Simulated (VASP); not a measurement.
Input of a VASP 6.6.1 run:

File INCAR:

```
SYSTEM = Cr
  PREC = Accurate
  ENCUT = 520
  EDIFF = 1E-6
  ISMEAR = 0
  SIGMA = 0.1
  LREAL = .False.
  LASPH = .True.
  NELM = 60
  ALGO = Normal
  ISIF = 2
  LWAVE = .False.
  LCHARG = .False.
  GGA = PS
  NBANDS = 12
```

File KPOINTS:

```
Automatic mesh
0
Gamma
  22 22 22
  0 0 0
```

File POSCAR:

```
Cr
1.0
   -1.3127577656      1.3127577656      1.3127577656
    1.3127577656     -1.3127577656      1.3127577656
    1.3127577656      1.3127577656     -1.3127577656
Cr
1
Direct
    0.0000000000      0.0000000000      0.0000000000
```

Potentials or basis: VASP PAW PBE potentials, release 64 (Cr_pv).

Launch:

```sh
$ cat potpaw_PBE.64/Cr_pv/POTCAR > POTCAR
$ mpirun -np 1 vasp_std > vasp.out
```

Q: Estimate the band gap on the k mesh.

A: Zero (bands 6 and 7 overlap by 4.75 eV).

Q: What does it give for the pressure?

A: 90.2 GPa.

Caveat: the cell stands under pressure; an empty level that is flat over the whole mesh can mark a ghost state of the potentials, or a narrow d or f band; the PAW data sets were made with another functional, which shifts forces and pressure a little; the run has no spin polarisation. Spin polarisation is off, so any magnetic state and its effect on volume and gap are missing.

Cost: the PBEsol single point behind this needed 49 s of wall time on one MPI rank of Intel Xeon 8259CL. The machine was shared with other jobs, which can slow a run.
